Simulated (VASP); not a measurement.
# Mo30Ru (a cell with a defect) in VASP: notebook

The runs below take Mo30Ru (a cell with a defect) through single point, with PBE.

Program: VASP 6.6.1. These are calculated values, not measurements. Logs are shortened: lines on timing, memory, paths and dates and some standing lists are left out, and cuts for length are marked.

**1. The cell of the first run**

The cell holds a defect, 31 atoms: a = 8.942 Å, b = 8.942 Å, c = 8.942 Å, α = 60.00°, β = 60.00°, γ = 60.00°.

**2. Single point, PBE**

The input, INCAR:

```
SYSTEM = Mo30Ru
PREC = Accurate
ENCUT = 400
EDIFF = 1E-6
ISMEAR = 1
SIGMA = 0.1
LREAL = Auto
LASPH = .True.
NELM = 120
ALGO = Normal
ISIF = 2
LWAVE = .False.
LCHARG = .True.
GGA = PE
LELF = .True.
LVHAR = .True.
NBANDS = 238
GGA_COMPAT = .False.
```

The input, KPOINTS:

```
regular mesh
0
Gamma
  1 1 1
  0 0 0
```

The input, POSCAR:

```
Mo30Ru
1.0
    0.0000000000      6.3226243300      6.3226243300
    6.3226243300      0.0000000000      6.3226243300
    6.3226243300      6.3226243300      0.0000000000
Mo Ru
30 1
Direct
   -0.0018747753     -0.0005258101     -0.0003608470
    0.1246819293      0.1260679045      0.1260743891
    0.2461227204      0.2474674152      0.2476276334
   -0.0015128212     -0.0001478816      0.5017528853
    0.1230848077      0.1244276046      0.6265689361
    0.2503261964      0.2517072685      0.7514910347
    0.3791325998      0.3804717589      0.8627234065
   -0.0015350430      0.5017382553     -0.0000839050
    0.1230595809      0.6263643534      0.1245610144
    0.2503775201      0.7513093855      0.2517995562
    0.3791148857      0.8625283925      0.3806313446
   -0.0025187326      0.5003264206      0.5004061344
    0.1330115402      0.6218250199      0.6219683149
    0.2498147790      0.7488939328      0.7489673200
    0.3702010238      0.8779686583      0.8781284021
    0.5003429486     -0.0001618790     -0.0000804255
    0.6250046332      0.1244360662      0.1245765143
    0.7499686447      0.2517478371      0.2517902246
    0.8611984068      0.3804711263      0.3806371966
    0.4989628255     -0.0011469130      0.5004138052
    0.6204661696      0.1343814618      0.6219460931
    0.7475309703      0.2511741038      0.7489645522
    0.8766074356      0.3715796444      0.8780996957
    0.4989528612      0.5003086274     -0.0010826992
    0.6205379752      0.6218815629      0.1343983852
    0.7475257509      0.7489030271      0.2512734297
    0.8766870702      0.8780336630      0.3715961723
    0.6271831589      0.6285647055      0.6285329149
    0.7504948503      0.7518591572      0.7518896825
    0.8742947092      0.8756636028      0.8757695715
    0.3694156695      0.3707810836      0.3709090368
```

Potentials or basis: VASP PAW PBE potentials, release 64 (Mo_sv, Ru_pv).

On the command line:

```bash
$ cat potpaw_PBE.64/Mo_sv/POTCAR potpaw_PBE.64/Ru_pv/POTCAR > POTCAR
$ mpirun -np 1 vasp_gam > vasp.out
```

OUTCAR:

```text
SYSTEM = Mo30Ru
   PREC = Accurate
   ENCUT = 400
   EDIFF = 1E-6
   ISMEAR = 1
   LREAL = Auto
   LASPH = .True.
   NELM = 120
   ISIF = 2
   GGA = PE

 ion  position               nearest neighbor table
   1  0.998  0.999  1.000-  30 2.71  27 2.72  15 2.72  23 2.72   5 2.72   9 2.72  17 2.72   2 2.77
                            26 3.17  14 3.17  22 3.17  10 3.19  18 3.19   6 3.19
   2  0.125  0.126  0.126-   3 2.66   6 2.73  18 2.74  10 2.74  16 2.74   8 2.74   4 2.74   1 2.77
                            27 3.14  15 3.14  23 3.14   7 3.22  19 3.22  11 3.22
   3  0.246  0.247  0.248-   2 2.66  31 2.70  17 2.77   9 2.77   5 2.77   7 2.81  19 2.81  11 2.81
                             4 3.13  16 3.13   8 3.13  20 3.20  12 3.20  24 3.20
   4  0.998  1.000  0.502-  27 2.73   5 2.73  30 2.73   2 2.74  21 2.76  13 2.76  19 2.78  11 2.78
                             3 3.13  29 3.14  18 3.15  10 3.15  22 3.15  14 3.15
   5  0.123  0.124  0.627-   1 2.72   4 2.73  14 2.74  22 2.74  20 2.74  12 2.74   3 2.77   6 2.77
                            31 3.12  30 3.15  15 3.15  23 3.15  19 3.21  11 3.21
   6  0.250  0.252  0.751-   7 2.69  13 2.70  21 2.70  23 2.73  15 2.73   2 2.73   5 2.77  31 2.78
                            16 3.15   8 3.15  12 3.19  20 3.19   1 3.19
   7  0.379  0.380  0.863-  22 2.69  14 2.69   6 2.69  24 2.75  16 2.78   8 2.78   3 2.81  21 3.08
                            13 3.08  28 3.14  17 3.21   9 3.21   2 3.22
   8  0.998  0.502  1.000-   9 2.73  23 2.73  30 2.73   2 2.74  25 2.76  13 2.76   7 2.78  19 2.78
                             3 3.13  29 3.14   6 3.15  18 3.15  14 3.15  26 3.15
   9  0.123  0.626  0.125-   1 2.72   8 2.73  26 2.74  14 2.74  12 2.74  24 2.74   3 2.77  10 2.77
[... 31 lines left out ...]
  25  0.621  0.622  0.134-  18 2.70  10 2.70  26 2.71   8 2.76  16 2.76  24 2.77  29 2.79  11 3.08
                            19 3.08  31 3.18  23 3.20  15 3.20  30 3.21
  26  0.748  0.749  0.251-  11 2.69  19 2.69  25 2.71  30 2.74  17 2.74   9 2.74  28 2.76  27 2.76
                             8 3.15  16 3.15  12 3.16  20 3.16   1 3.17
  27  0.877  0.878  0.372-   1 2.72  10 2.73  18 2.73   4 2.73  12 2.76  20 2.76  26 2.76  29 2.78
                             2 3.14  17 3.15   9 3.15  28 3.16  13 3.20  21 3.20
  28  0.627  0.629  0.629-  29 2.70  20 2.70  12 2.70  24 2.71  26 2.76  14 2.76  22 2.76  11 3.14
                            19 3.14   7 3.14  27 3.16  23 3.16  15 3.16
  29  0.750  0.752  0.752-  28 2.70  30 2.71  23 2.78  27 2.78  15 2.78  25 2.79  13 2.79  21 2.79
                             4 3.14   8 3.14  16 3.14  20 3.18  12 3.18  24 3.18
  30  0.874  0.876  0.876-  29 2.71   1 2.71   8 2.73  16 2.73   4 2.73  26 2.74  22 2.74  14 2.74
                             5 3.15   9 3.15  17 3.15  25 3.21  13 3.21  21 3.21
  31  0.369  0.371  0.371-   3 2.70  20 2.72  12 2.72  24 2.72  10 2.78  18 2.78   6 2.78  17 3.12
                             5 3.12   9 3.12  21 3.18  13 3.18  25 3.18

  LATTYP: Found a face centered cubic cell.
 ALAT       =    12.6452486600

  Lattice vectors:

 A1 = (   0.0000000000,   6.3226243300,   6.3226243300)
 A2 = (   6.3226243300,   0.0000000000,   6.3226243300)
 A3 = (   6.3226243300,   6.3226243300,   0.0000000000)

Analysis of symmetry for initial positions (statically):
=====================================================================
 Subroutine PRICEL returns:
 Original cell was already a primitive cell.

 Routine SETGRP: Setting up the symmetry group for a
 face centered cubic supercell.

 Subroutine GETGRP returns: Found  1 space group operations
 (whereof  1 operations were pure point group operations)
 out of a pool of 48 trial point group operations.

The static configuration has the point symmetry C_1 .

Analysis of symmetry for dynamics (positions and initial velocities):
=====================================================================
 Subroutine PRICEL returns:
 Original cell was already a primitive cell.

 Routine SETGRP: Setting up the symmetry group for a
 face centered cubic supercell.

 Subroutine GETGRP returns: Found  1 space group operations
 (whereof  1 operations were pure point group operations)
 out of a pool of 48 trial point group operations.

The dynamic configuration has the point symmetry C_1 .

 Subroutine INISYM returns: Found  1 space group operations
 (whereof  1 operations are pure point group operations),
 and found     1 'primitive' translations

----------------------------------------------------------------------------------------

                                     Primitive cell

  volume of cell :     505.5011

  direct lattice vectors                    reciprocal lattice vectors
[... 75 lines left out ...]

 KPOINTS: regular mesh

Automatic generation of k-mesh.
 Grid dimensions read from file:
 generate k-points for:    1    1    1

 Generating k-lattice:

  Cartesian coordinates                     Fractional coordinates (reciprocal lattice)
    -0.079081086  0.079081086  0.079081086     1.000000000  0.000000000  0.000000000
     0.079081086 -0.079081086  0.079081086     0.000000000  1.000000000  0.000000000
     0.079081086  0.079081086 -0.079081086     0.000000000  0.000000000  1.000000000

  Length of vectors
     0.136972459  0.136972459  0.136972459

  Shift w.r.t. Gamma in fractional coordinates (k-lattice)
     0.000000000  0.000000000  0.000000000

 Subroutine IBZKPT returns following result:
 ===========================================

 Found      1 irreducible k-points:

 Following reciprocal coordinates:
            Coordinates               Weight
  0.000000  0.000000  0.000000      1.000000
   k-points           NKPTS =      1   k-points in BZ     NKDIM =      1   number of bands    NBANDS=    238
   number of dos      NEDOS =    301   number of ions     NIONS =     31
   total plane-waves  NPLWV = 216000
   dimension x,y,z NGX =    60 NGY =   60 NGZ =   60
   dimension x,y,z NGXF=   120 NGYF=  120 NGZF=  120
   ions per type =              30   1
   NGX,Y,Z   is equivalent  to a cutoff of  11.16, 11.16, 11.16 a.u.
   NGXF,Y,Z  is equivalent  to a cutoff of  22.31, 22.31, 22.31 a.u.
 SYSTEM =  Mo30Ru
   PREC   = accura    normal or accurate (medium, high low for compatibility)
   ISTART =      0    job   : 0-new  1-cont  2-samecut
   ICHARG =      2    charge: 1-file 2-atom 10-const
   ISPIN  =      1    spin polarized calculation?
   LNONCOLLINEAR =      F non collinear calculations
   LSORBIT =      F    spin-orbit coupling
   LASPH  =      T    aspherical Exc in radial PAW
   ENCUT  =  400.0 eV  29.40 Ry    5.42 a.u.  14.58 14.58 14.58*2*pi/ulx,y,z
   NELM   =    120;   NELMIN=  2; NELMDL= -5     # of ELM steps
   EDIFF  = 0.1E-05   stopping-criterion for ELM
   LREAL  =      T    real-space projection
   EDIFFG = 0.1E-04   stopping-criterion for IOM
   NSW    =      0    number of steps for IOM
   IBRION =     -1    ionic relax: 0-MD 1-quasi-New 2-CG
   NFREE  =      0    steps in history (QN), initial steepest desc. (CG)
   ISIF   =      2    stress and relaxation
   ISYM   =      2    0-nonsym 1-usesym 2-fastsym
   POTIM  = 0.5000    time-step for ionic-motion
   TEBEG  =    0.0;   TEEND  =   0.0 temperature during run
   PSTRESS=    0.0 pullay stress
   NELECT =     434.0000    total number of electrons
   NUPDOWN=      -1.0000    fix difference up-down
   EMIN   =  10.00;   EMAX   =-10.00  energy-range for DOS
   EFERMI =   0.00;   METHOD = LEGACY
   ISMEAR =     1;   SIGMA  =   0.10  broadening in eV -4-tet -1-fermi 0-gaus
   EFERMI_NEDOS =   21; number of points for ismear=-14 and -15
   IALGO  =     38    algorithm
   IMIX   =      4    mixing-type and parameters
     AMIX     =   0.40;   BMIX     =  1.00
     AMIX_MAG =   1.60;   BMIX_MAG =  1.00
  volume/ion in A,a.u.               =      16.31       110.04
  Fermi-wavevector in a.u.,A,eV,Ry     =   1.555956  2.940331 32.939700  2.421000
  Thomas-Fermi vector in A             =   2.659822
   LORBIT       =      0    0 simple, 1 ext, 2 COOP (PROOUT), +10 PAW based schemes
   GGA     = PE    functional components
   LHFCALC =     F    Hartree Fock is set to
   AEXX    =    0.0000 exact exchange contribution
   IVDW    =     0    specifies the selected vdW correction
   LEPSILON=     F    determine dielectric tensor
   LRPA    =     F    only Hartree local field effects (RPA)
 non-spin polarized calculation
 Methfessel and Paxton  Order N= 1 SIGMA  =   0.10
  energy-cutoff  :      400.00
  volume of cell :      505.50
 maximum number of plane-waves:      4629
 NGX is ok and might be reduce to    60
   NGX = 29   NGY = 29   NGZ = 29

 number of electron     433.9999966 magnetization

 Free energy of the ion-electron system (eV)
  ---------------------------------------------------
  ext. energy  EPLUGINS =         0.00000000
  ---------------------------------------------------
  free energy    TOTEN  =      -347.44394985 eV

  energy without entropy =     -347.46430722  energy(sigma->0) =     -347.45073564

 E-fermi :  12.1294     XC(G=0): -13.0861

 val. band max:       11.9504605208   @ k =   0.0000   0.0000   0.0000
 cond. band min:      12.2168053147   @ k =   0.0000   0.0000   0.0000
 fundamental gap:      0.2663447939
 Fermi energy:        12.1293635141

 k-point     1 :       0.0000    0.0000    0.0000
  band No.  band energies     occupation
      1     -49.3336      2.00000
      2     -49.2400      2.00000
      3     -49.1895      2.00000
      4     -49.1618      2.00000
      5     -49.1617      2.00000
      6     -49.1408      2.00000
[... 221 lines left out ...]
    228      13.4140     -0.00000
    229      13.4141     -0.00000
 [bands above 229 left out]

------------------------ aborting loop because EDIFF is reached ----------------------------------------

  FORCE on cell =-STRESS in cart. coord.  units (eV):
  Direction    XX          YY          ZZ          XY          YZ          ZX
  --------------------------------------------------------------------------------------
  -------------------------------------------------------------------------------------
  Total      -44.4026341    -44.4062900    -44.3858475      1.4699638      1.4700390      1.4707796
  in kB     -140.7334021   -140.7449895   -140.6801973      4.6590254      4.6592639      4.6616111
  external PRESSURE =    -140.7195296 kB  Pullay stress =       0.0000000 kB

 VOLUME and BASIS-vectors are now :
 -----------------------------------------------------------------------------
  energy-cutoff  :      400.00
  volume of cell :      505.50
      direct lattice vectors                 reciprocal lattice vectors
     0.000000000  6.322624330  6.322624330    -0.079081086  0.079081086  0.079081086
     6.322624330  0.000000000  6.322624330     0.079081086 -0.079081086  0.079081086
     6.322624330  6.322624330  0.000000000     0.079081086  0.079081086 -0.079081086

 POSITION                                       TOTAL-FORCE (eV/Angst)
 -----------------------------------------------------------------------------------
     12.63964     12.63111     12.63007        -0.004686     -0.006457     -0.000772
      1.59420      1.58544      1.58540         0.000420      0.001850     -0.006170
      3.13030      3.12180      3.12079         0.003751      0.003426      0.002803
      9.49408      9.48545     12.63475        -0.000532     -0.000464     -0.002447
      4.74827      4.73978      1.56493        -0.006688     -0.007071      0.008869
      6.34285      6.33411      3.17417        -0.010449     -0.009887      0.001722
[... 23 lines left out ...]
     11.07365     11.06500     11.06433         0.008591      0.007391      0.010796
      4.68943      4.68080      4.67999         0.009685      0.010441      0.011160
 -----------------------------------------------------------------------------------
    total drift:                                0.000138     -0.003550     -0.003537

  FREE ENERGIE OF THE ION-ELECTRON SYSTEM (eV)
  ---------------------------------------------------
  free  energy   TOTEN  =      -347.4439498465 eV

  energy  without entropy=     -347.4643072164  energy(sigma->0) =     -347.45073564
```

Run time: 8.1 min. Hardware: 1 thread of Intel Xeon 8259CL, shared host; peak memory 0.48 GiB.

What came out:

```yaml
Free_energy: -347.4439 eV
Pressure: -14.1 GPa
Largest_force: 0.018 eV/Å
```

Forces on the atoms (eV/Å):
```
Mo  -0.005 -0.006 -0.001
Mo   0.000  0.002 -0.006
Mo   0.004  0.003  0.003
Mo  -0.001  0.000 -0.002
Mo  -0.007 -0.007  0.009
Mo  -0.010 -0.010  0.002
Mo  -0.002 -0.003  0.004
Mo  -0.003  0.000 -0.004
Mo  -0.001  0.009  0.001
Mo  -0.006 -0.002 -0.007
Mo  -0.002  0.000  0.003
Mo  -0.006  0.006  0.005
Mo  -0.002  0.003  0.004
Mo  -0.002  0.004  0.002
Mo  -0.004  0.001  0.003
Mo   0.001 -0.002 -0.003
Mo   0.006 -0.002 -0.001
Mo  -0.001 -0.007 -0.008
Mo   0.000 -0.003  0.001
Mo   0.006 -0.007  0.004
Mo   0.003 -0.001  0.004
Mo   0.005 -0.001  0.002
Mo   0.001 -0.002  0.002
Mo   0.006  0.004 -0.004
Mo   0.005  0.004 -0.004
Mo   0.002  0.002 -0.004
Mo   0.005  0.005 -0.008
Mo  -0.008 -0.007 -0.015
Mo   0.000 -0.001 -0.002
Mo   0.009  0.007  0.011
Ru   0.010  0.010  0.011
```

Levels at points of the mesh, in eV from the Fermi level:
```tsv
k point	band 215	band 216	band 217	band 218	band 219	band 220
(0.00, 0.00, 0.00)	-0.72	-0.72	-0.18	0.09	0.09	0.51
```

Caveat: the k points lie up to 0.86 Å⁻¹ apart.

**3. Single point, PBE**

The input, INCAR:

```
SYSTEM = Mo30Ru
PREC = Accurate ; ENCUT = 400
EDIFF = 1E-6 ; ISMEAR = 1
SIGMA = 0.1 ; LREAL = Auto
LASPH = .True. ; NELM = 120
ALGO = Normal ; ISIF = 2
LWAVE = .False. ; LCHARG = .True.
GGA = PE ; LELF = .True.
LVHAR = .True. ; NBANDS = 238
GGA_COMPAT = .False.
```

The input, KPOINTS:

```
Automatic mesh
0
Gamma
  1 1 1
  0 0 0
```

The input, POSCAR:

```
Mo30Ru
1.0
    0.0000000000      6.3226243300      6.3226243300
    6.3226243300      0.0000000000      6.3226243300
    6.3226243300      6.3226243300      0.0000000000
Mo Ru
30 1
Direct
   -0.0021642912     -0.0008434789     -0.0007231175
    0.1221757706      0.1235073380      0.1236139393
    0.2503554564      0.2516019325      0.2521260820
   -0.0026353772     -0.0011760148      0.5032373163
    0.1237861779      0.1250449906      0.6253016617
    0.2498306743      0.2512688430      0.7545231617
    0.3764020090      0.3776295056      0.8705983802
   -0.0024507229      0.5032435637     -0.0010356459
    0.1235702074      0.6252123792      0.1250890388
    0.2497727870      0.7545517891      0.2511497469
    0.3764737356      0.8698092300      0.3780232504
    0.0074598770      0.4978707947      0.4976670819
    0.1267398565      0.6256227309      0.6260769727
    0.2532907882      0.7486351004      0.7484089285
    0.3709648680      0.8744749350      0.8747640555
    0.5018547417     -0.0011066607     -0.0011537930
    0.6238030751      0.1249391801      0.1251988824
    0.7531533983      0.2512001215      0.2511292649
    0.8687043091      0.3777306503      0.3780551991
    0.4965415208      0.0088955941      0.4978288027
    0.6242260799      0.1282680984      0.6258304769
    0.7472402682      0.2545845548      0.7485237542
    0.8731088883      0.3723386646      0.8746479644
    0.4961890564      0.4976833726      0.0087685108
    0.6246600769      0.6258094414      0.1281127832
    0.7470227161      0.7485175068      0.2547016739
    0.8732572444      0.8745040368      0.3725017298
    0.6215143894      0.6228926146      0.6228975176
    0.7472818648      0.7487152886      0.7488743998
    0.8757954310      0.8772362884      0.8770300449
    0.4033579835      0.4048878862      0.4047137496
```

Potentials or basis: VASP PAW PBE potentials, release 64 (Mo_sv, Ru_pv).

On the command line:

```bash
$ cat potpaw_PBE.64/Mo_sv/POTCAR potpaw_PBE.64/Ru_pv/POTCAR > POTCAR
$ mpirun -np 1 vasp_gam > vasp.out
```

Wall time 8.2 min (1 thread of Intel Xeon 8259CL, shared host); peak memory 0.48 GiB.

Results (log left out):

| Item | Value |
| --- | --- |
| Free energy | -346.6479 eV |
| Pressure | -13.6 GPa |
| Largest force | 2.395 eV/Å |

Forces on the atoms (eV/Å):
```
Mo   0.042  0.042  0.035
Mo  -0.040 -0.046 -0.041
Mo   0.177  0.179  0.184
Mo   0.013  0.019  0.088
Mo   0.063  0.059 -0.038
Mo   0.166  0.168  0.224
Mo   0.134  0.130 -0.226
Mo   0.008  0.079  0.008
Mo   0.065 -0.036  0.064
Mo   0.169  0.241  0.163
Mo   0.138 -0.242  0.139
Mo   0.319  0.022  0.011
Mo  -0.105  0.085  0.093
Mo   0.024  0.058  0.041
Mo  -0.101  0.016  0.022
Mo   0.085  0.015  0.009
Mo  -0.038  0.065  0.068
Mo   0.239  0.172  0.162
Mo  -0.242  0.134  0.138
Mo   0.015  0.309  0.010
Mo   0.091 -0.098  0.092
Mo   0.056  0.019  0.047
Mo   0.018 -0.097  0.020
Mo   0.024  0.028  0.324
Mo   0.085  0.078 -0.112
Mo   0.052  0.059  0.029
Mo   0.016  0.011 -0.093
Mo  -0.135 -0.138 -0.137
Mo  -0.019 -0.013 -0.009
Mo   0.068  0.068  0.057
Ru  -1.386 -1.389 -1.373
```

Stress tensor (GPa, compression positive):
```
-13.59  -0.17  -0.17
 -0.17 -13.57  -0.17
 -0.17  -0.17 -13.61
```

Levels at points of the mesh, in eV from the Fermi level:
| k point | band 213 | band 214 | band 215 | band 216 | band 217 | band 218 | band 219 | band 220 | band 221 | band 222 |
| --- | --- | --- | --- | --- | --- | --- | --- | --- | --- | --- |
| (0.00, 0.00, 0.00) | -0.54 | -0.43 | -0.43 | -0.38 | 0.00 | 0.00 | 0.49 | 0.78 | 0.82 | 0.82 |

Caveat: the k points lie up to 0.86 Å⁻¹ apart.

(Continued in part 2 of 2.)
